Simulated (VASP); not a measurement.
**LiH16ClO8: single point with r2SCAN+D3(BJ)**

System: LiH16ClO8.

```xyz
26
Lattice="6.1020 0.0000 0.0000 0.0000 6.1020 0.0000 0.0000 0.0000 6.1020" Properties=species:S:1:pos:R:3 pbc="T T T"
O     4.2142    2.8151    4.1278
O     1.0162    5.8288    1.5605
O     6.0917    2.5065    2.2022
O     2.6991    2.5559    1.4201
O     5.1683    5.7610    3.5915
O    -0.0224    1.1378    5.6034
O     1.8254    3.9011    4.0261
O     2.2451    0.4102    4.3273
H     4.8141    2.4772    4.8143
H     4.7024    2.9854    3.3200
H     0.1521    5.5334    1.3212
H     1.5082    6.0930    0.7528
H     6.0572    1.7622    2.8835
H     6.0044    2.0781    1.3256
H     2.3394    1.6282    1.3754
H     3.1449    2.7216    0.5759
H     4.9031    5.4634    2.7365
H     4.6063    5.1226    4.2315
H     0.2510    1.1260    4.7237
H    -0.9854    1.0194    5.5078
H     2.7196    3.5974    4.3261
H     1.4885    4.8003    4.3014
H     2.6549    1.2869    4.3855
H     2.9618   -0.1050    3.9991
Li    1.5390    3.9733    2.0440
Cl    4.1264    4.8338    6.7271
```

```
Program             : VASP 6.6.1
Task                : single point
Functional          : r2SCAN
Dispersion          : D3(BJ)
Potentials or basis : VASP PAW PBE potentials, release 64 (O, H, Li_sv, Cl)
Cutoff              : 720 eV
k mesh              : 1 × 1 × 1
Occupations         : fermi-dirac, width 0.05 eV
Spin                : no spin polarisation
```

* Pressure: 0.5 GPa
* Largest force: 3.712 eV/Å
* Dispersion energy per atom: -0.026 eV

Forces on the atoms (eV/Å):
```
O   -0.962 -0.299  1.264
O    2.247  0.073  0.394
O   -0.243 -1.066  1.015
O   -0.656 -1.944 -0.392
O   -1.500 -1.549  3.022
O   -1.796  1.003  2.450
O   -0.918  0.620 -0.329
O   -0.397  1.504  0.660
H    0.210  0.776 -0.419
H    0.456 -0.145 -0.804
H   -1.470  0.009 -1.111
H   -0.827 -0.553  0.280
H    0.365  1.082 -1.778
H    0.003  0.030  0.399
H    0.434  1.334  0.281
H    0.130  0.322  0.283
H   -0.544 -0.404 -1.599
H    2.106  1.782 -1.460
H    1.357 -0.473 -2.350
H    0.397 -0.894  0.506
H   -0.534  0.934 -0.025
H    1.019 -1.495  0.112
H   -0.148  0.006 -0.155
H    0.892 -0.669 -0.580
Li   0.155 -0.329  0.496
Cl   0.224  0.344 -0.158
```

Stress tensor (GPa, compression positive):
```
 1.43 -0.92  0.59
-0.92 -1.15  2.29
 0.59  2.29  1.33
```

Levels at points of the mesh, in eV from the Fermi level:
```
           k point  band 34  band 35  band 36  band 37  band 38  band 39  band 40  band 41
(0.00, 0.00, 0.00)    -2.51    -1.58    -1.43    -1.35     2.98     5.71     6.31     6.47
```

Wall time 2.6 min on 1 thread of Intel Xeon 8481C (shared host), peak memory 0.44 GiB.

Caveat: the k points lie up to 1.03 Å⁻¹ apart, too coarse for converged energies, forces and pressures; the atoms stand as in a frame of molecular dynamics; the PAW data sets were made with another functional, which shifts forces and pressure a little.
